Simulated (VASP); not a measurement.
# NbB2 (P6/mmm) in VASP: relaxation of cell and atoms with LDA

Aim: the relaxation of cell and atoms of NbB2 with LDA.

Program: VASP 6.6.1. These are calculated values, not measurements. Logs are shortened: lines on timing, memory, paths and dates and some standing lists are left out, and cuts for length are marked.

## Step 1: The cell of the first run

The structure is hexagonal, space group P6/mmm (No. 191). The conventional cell has a = 3.086 Å, b = 3.086 Å, c = 3.306 Å, α = 90.00°, β = 90.00°, γ = 120.00°. Nb (site symmetry 6/mmm) has 12 B at 2.43 Å and 8 Nb at 3.09 to 3.31 Å within 3.4 Å. B (site symmetry -6m2) has 3 B at 1.78 Å and 6 Nb at 2.43 Å within 2.5 Å.

## Step 2: Relaxation of cell and atoms, LDA

Input file INCAR:

```
PREC = Accurate ; ENCUT = 500
EDIFF = 1E-7 ; ISMEAR = -1
SIGMA = 0.1 ; LREAL = False
LASPH = True ; NELM = 120
ALGO = Normal ; ISIF = 3
LWAVE = False ; LCHARG = False
IBRION = 2 ; NSW = 80
EDIFFG = -0.02 ; GGA_COMPAT = False
NELMIN = 4
```

Input file KPOINTS:

```
regular mesh
0
Gamma
  9 9 8
```

Input file POSCAR:

```
NbB2
1.0
    3.0860000000      0.0000000000      0.0000000000
   -1.5430000000      2.6725540000      0.0000000000
    0.0000000000      0.0000000000      3.3060000000
Nb B
1 2
Direct
    0.0000000000      0.0000000000      0.0000000000
    0.3333333333      0.6666666667      0.5000000000
    0.6666666667      0.3333333333      0.5000000000
```

Potentials or basis: VASP PAW LDA potentials, release 64 (Nb_sv, B).

Launch:

```bash
> cat potpaw_LDA.64/Nb_sv/POTCAR potpaw_LDA.64/B/POTCAR > POTCAR
> mpirun -np 1 vasp_std > vasp.out
```

OUTCAR:

```text
PREC = Accurate
   ENCUT = 500
   EDIFF = 1E-7
   ISMEAR = -1
   LREAL = False
   LASPH = True
   NELM = 120
   ISIF = 3
   IBRION = 2
   NSW = 80
   EDIFFG = -0.02
   NELMIN = 4

 ion  position               nearest neighbor table
   1  0.000  0.000  0.000-   2 2.43   2 2.43   3 2.43   3 2.43   2 2.43   3 2.43   2 2.43   3 2.43
                             3 2.43   3 2.43   2 2.43   2 2.43
   2  0.333  0.667  0.500-   3 1.78   3 1.78   3 1.78   1 2.43   1 2.43   1 2.43   1 2.43   1 2.43
                             1 2.43
   3  0.667  0.333  0.500-   2 1.78   2 1.78   2 1.78   1 2.43   1 2.43   1 2.43   1 2.43   1 2.43
                             1 2.43

  LATTYP: Found a hexagonal cell.
 ALAT       =     3.0860000000
 C/A-ratio  =     1.0712896954

  Lattice vectors:

 A1 = (   3.0860000000,   0.0000000000,   0.0000000000)
 A2 = (  -1.5430000000,   2.6725540000,   0.0000000000)
 A3 = (   0.0000000000,   0.0000000000,   3.3060000000)

Analysis of symmetry for initial positions (statically):
=====================================================================
 Subroutine PRICEL returns:
 Original cell was already a primitive cell.

 Routine SETGRP: Setting up the symmetry group for a
 hexagonal supercell.

 Subroutine GETGRP returns: Found 24 space group operations
 (whereof 24 operations were pure point group operations)
 out of a pool of 24 trial point group operations.

The static configuration has the point symmetry D_6h.

Analysis of symmetry for dynamics (positions and initial velocities):
=====================================================================
 Subroutine PRICEL returns:
 Original cell was already a primitive cell.

 Routine SETGRP: Setting up the symmetry group for a
 hexagonal supercell.

 Subroutine GETGRP returns: Found 24 space group operations
 (whereof 24 operations were pure point group operations)
 out of a pool of 24 trial point group operations.

The dynamic configuration has the point symmetry D_6h.

 Subroutine INISYM returns: Found 24 space group operations
 (whereof 24 operations are pure point group operations),
 and found     1 'primitive' translations

----------------------------------------------------------------------------------------

                                     Primitive cell

  volume of cell :      27.2662

  direct lattice vectors                    reciprocal lattice vectors
     3.086000000  0.000000000  0.000000000     0.324044070  0.187086959  0.000000000
    -1.543000000  2.672554000  0.000000000     0.000000000  0.374173918  0.000000000
     0.000000000  0.000000000  3.306000000     0.000000000  0.000000000  0.302480339

  length of vectors
     3.086000000  3.085999657  3.306000000     0.374173876  0.374173918  0.302480339

  position of ions in fractional coordinates (direct lattice)
     0.000000000  0.000000000  0.000000000
     0.333333333  0.666666667  0.500000000
     0.666666667  0.333333333  0.500000000

  ion indices of the primitive-cell ions
   primitive index   ion index
                 1           1
                 2           2
                 3           3

----------------------------------------------------------------------------------------

 KPOINTS: regular mesh

Automatic generation of k-mesh.
 Grid dimensions read from file:
 generate k-points for:    9    9    8

 Generating k-lattice:

  Cartesian coordinates                     Fractional coordinates (reciprocal lattice)
     0.036004897  0.020787440  0.000000000     0.111111111  0.000000000  0.000000000
     0.000000000  0.041574880  0.000000000     0.000000000  0.111111111  0.000000000
     0.000000000  0.000000000  0.037810042     0.000000000  0.000000000  0.125000000

  Length of vectors
     0.041574875  0.041574880  0.037810042

  Shift w.r.t. Gamma in fractional coordinates (k-lattice)
     0.000000000  0.000000000  0.000000000

 Subroutine IBZKPT returns following result:
 ===========================================

 Found     60 irreducible k-points:

 Following reciprocal coordinates:
            Coordinates               Weight
  0.000000  0.000000  0.000000      1.000000
  0.111111  0.000000  0.000000      6.000000
  0.222222  0.000000  0.000000      6.000000
  0.333333  0.000000  0.000000      6.000000
  0.444444  0.000000  0.000000      6.000000
  0.111111  0.111111  0.000000      6.000000
[... 16 lines left out ...]
  0.333333  0.222222  0.125000     24.000000
  0.333333  0.333333  0.125000      4.000000
 [... further k-points ...]
   k-points           NKPTS =     60   k-points in BZ     NKDIM =     60   number of bands    NBANDS=     13
   number of dos      NEDOS =    301   number of ions     NIONS =      3
   total plane-waves  NPLWV =  13824
   dimension x,y,z NGX =    24 NGY =   24 NGZ =   24
   dimension x,y,z NGXF=    48 NGYF=   48 NGZF=   48
   ions per type =               1   2
   NGX,Y,Z   is equivalent  to a cutoff of  12.93, 12.93, 12.07 a.u.
   NGXF,Y,Z  is equivalent  to a cutoff of  25.86, 25.86, 24.14 a.u.
 SYSTEM =  unknown system
   PREC   = accura    normal or accurate (medium, high low for compatibility)
   ISTART =      0    job   : 0-new  1-cont  2-samecut
   ICHARG =      2    charge: 1-file 2-atom 10-const
   ISPIN  =      1    spin polarized calculation?
   LNONCOLLINEAR =      F non collinear calculations
   LSORBIT =      F    spin-orbit coupling
   LASPH  =      T    aspherical Exc in radial PAW
   ENCUT  =  500.0 eV  36.75 Ry    6.06 a.u.   5.63  5.63  6.03*2*pi/ulx,y,z
   NELM   =    120;   NELMIN=  4; NELMDL= -5     # of ELM steps
   EDIFF  = 0.1E-06   stopping-criterion for ELM
   LREAL  =      F    real-space projection
   EDIFFG = -.2E-01   stopping-criterion for IOM
   NSW    =     80    number of steps for IOM
   IBRION =      2    ionic relax: 0-MD 1-quasi-New 2-CG
   NFREE  =      1    steps in history (QN), initial steepest desc. (CG)
   ISIF   =      3    stress and relaxation
   ISYM   =      2    0-nonsym 1-usesym 2-fastsym
   POTIM  = 0.5000    time-step for ionic-motion
   TEBEG  =    0.0;   TEEND  =   0.0 temperature during run
   PSTRESS=    0.0 pullay stress
   NELECT =      19.0000    total number of electrons
   NUPDOWN=      -1.0000    fix difference up-down
   EMIN   =  10.00;   EMAX   =-10.00  energy-range for DOS
   EFERMI =   0.00;   METHOD = LEGACY
   ISMEAR =    -1;   SIGMA  =   0.10  broadening in eV -4-tet -1-fermi 0-gaus
   EFERMI_NEDOS =   21; number of points for ismear=-14 and -15
   IALGO  =     38    algorithm
   IMIX   =      4    mixing-type and parameters
     AMIX     =   0.40;   BMIX     =  1.00
     AMIX_MAG =   1.60;   BMIX_MAG =  1.00
  volume/ion in A,a.u.               =       9.09        61.33
  Fermi-wavevector in a.u.,A,eV,Ry     =   1.451391  2.742730 28.661141  2.106534
  Thomas-Fermi vector in A             =   2.568893
   LORBIT       =      0    0 simple, 1 ext, 2 COOP (PROOUT), +10 PAW based schemes
   GGA     = CA    functional components
   LHFCALC =     F    Hartree Fock is set to
   AEXX    =    0.0000 exact exchange contribution
   IVDW    =     0    specifies the selected vdW correction
   LEPSILON=     F    determine dielectric tensor
   LRPA    =     F    only Hartree local field effects (RPA)
 conjugate gradient relaxation of ions
 non-spin polarized calculation
  energy-cutoff  :      500.00
  volume of cell :       27.27
 maximum number of plane-waves:       721
 NGX is ok and might be reduce to    24

--------------------------------------- Ionic step        1  -------------------------------------------

 number of electron      19.0000000 magnetization

 Free energy of the ion-electron system (eV)
  ---------------------------------------------------
  ext. energy  EPLUGINS =         0.00000000
  ---------------------------------------------------
  free energy    TOTEN  =       -28.56561626 eV

  energy without entropy =      -28.53372746  energy(sigma->0) =      -28.54967186

------------------------ aborting loop because EDIFF is reached ----------------------------------------

  FORCE on cell =-STRESS in cart. coord.  units (eV):
  Direction    XX          YY          ZZ          XY          YZ          ZX
  --------------------------------------------------------------------------------------
  -------------------------------------------------------------------------------------
  Total       -0.7954716     -0.7954713     -0.9148526      0.0000000     -0.0000000      0.0000000
  in kB      -46.7422902    -46.7422763    -53.7571782      0.0000000     -0.0000000      0.0000000
  external PRESSURE =     -49.0805816 kB  Pullay stress =       0.0000000 kB
[... 133 lines left out ...]
  energy  without entropy=      -28.5413401604  energy(sigma->0) =      -28.55691467

--------------------------------------- Ionic step        5  -------------------------------------------

 number of electron      19.0000000 magnetization

 Free energy of the ion-electron system (eV)
  ---------------------------------------------------
  ext. energy  EPLUGINS =         0.00000000
  ---------------------------------------------------
  free energy    TOTEN  =       -28.57266943 eV

  energy without entropy =      -28.54154357  energy(sigma->0) =      -28.55710650

 E-fermi :  12.9232     XC(G=0): -13.3698

 val. band max:       12.9109640831   @ k =   0.2222   0.0000   0.2500
 cond. band min:      12.9574357733   @ k =   0.3333   0.3333   0.0000
 fundamental gap:      0.0464716901
 Fermi energy:        12.9232183122

 k-point     1 :       0.0000    0.0000    0.0000
  band No.  band energies     occupation
      1     -42.4914      2.00000
      2     -18.8542      2.00000
      3     -18.3656      2.00000
      4     -18.3656      2.00000
      5      -1.3959      2.00000
      6       8.4858      2.00000
      7       8.4858      2.00000
      8       8.5121      2.00000
      9       9.7835      2.00000
     10      14.2357      0.00000
     11      14.2357      0.00000
     12      16.1459      0.00000
     13      16.1459      0.00000
[... 353 lines left out ...]
 k-point    24 :       0.3333    0.3333    0.1250
  band No.  band energies     occupation
      1     -42.3718      2.00000
      2     -18.9385      2.00000
      3     -18.9385      2.00000
      4     -18.7429      2.00000
      5       3.6496      2.00000
      6       3.6496      2.00000
      7       4.5902      2.00000
      8       8.8976      2.00000
      9       8.8976      2.00000
     10      13.6138      0.00200
     11      13.6138      0.00200
     12      14.1664      0.00001
     13      20.0616      0.00000

 [... further k-points ...]
[... 5 lines left out ...]
  --------------------------------------------------------------------------------------
  -------------------------------------------------------------------------------------
  Total        0.0337254      0.0337254     -0.0310705      0.0000000      0.0000000      0.0000000
  in kB        2.0148428      2.0148422     -1.8562369      0.0000000      0.0000000      0.0000000
  external PRESSURE =       0.7244827 kB  Pullay stress =       0.0000000 kB
[... 18 lines left out ...]
  FREE ENERGIE OF THE ION-ELECTRON SYSTEM (eV)
  ---------------------------------------------------
  free  energy   TOTEN  =       -28.5726694330 eV

  energy  without entropy=      -28.5415435707  energy(sigma->0) =      -28.55710650

 reached required accuracy - stopping structural energy minimisation
```

Run time: 61 s. Hardware: 1 thread of Intel Xeon 8481C, shared host; peak memory 0.14 GiB.

What came out:

```yaml
Free_energy: -28.5727 eV
Relaxed_volume: 8.94 Å³/atom
Relaxed_cell: a = 3.072 Å, b = 3.072 Å, c = 3.281 Å, α = 90.00°, β = 90.00°, γ = 120.00°
Space_group_after_relaxing_to_0.1_Å: P6/mmm (No. 191)
Energy_gained_by_relaxing: 2.4 meV/atom
Ionic_steps: 5
Pressure_after_relaxing: 0.1 GPa
Band_gap_on_the_k_mesh: zero (an odd number of electrons rules out a gap without spin polarisation)
```

Stress tensor (GPa, compression positive):
```
 0.20  0.00  0.00
 0.00  0.20  0.00
 0.00  0.00 -0.19
```

The path:
```csv
step,energy change (eV),largest force (eV/Å),pressure (GPa),volume (Å³)
1,0.0000,0.0000,-4.91,27.27
2,0.0088,0.0000,8.00,26.18
3,-0.0069,0.0000,-0.01,26.83
4,-0.0069,0.0000,0.09,26.82
5,-0.0071,0.0000,0.07,26.82
```

Final structure:
```
Nb B
1.0
     3.07223    0.00000    0.00000
    -1.53612    2.66063    0.00000
     0.00000    0.00000    3.28086
Nb B
1 2
Direct
  0.00000 0.00000 0.00000
  0.33333 0.66667 0.50000
  0.66667 0.33333 0.50000
```

Levels at points of the mesh, in eV from the Fermi level:
| k point | band 6 | band 7 | band 8 | band 9 | band 10 | band 11 | band 12 | band 13 |
| --- | --- | --- | --- | --- | --- | --- | --- | --- |
| (0.00, 0.00, 0.00) | -4.44 | -4.44 | -4.41 | -3.14 | 1.31 | 1.31 | 3.22 | 3.22 |
| (0.00, 0.00, 0.50) | -8.69 | -2.03 | -2.03 | -1.83 | -1.83 | -1.21 | -1.21 | 0.69 |

Caveat: the highest band is partly filled, so the run has too few bands; an odd number of electrons without spin polarisation forces a metal; a magnetic or distorted state may lie lower. LDA usually gives volumes a few per cent too small.

The gap in the log of VASP goes by the Fermi energy; the results here count the filled bands.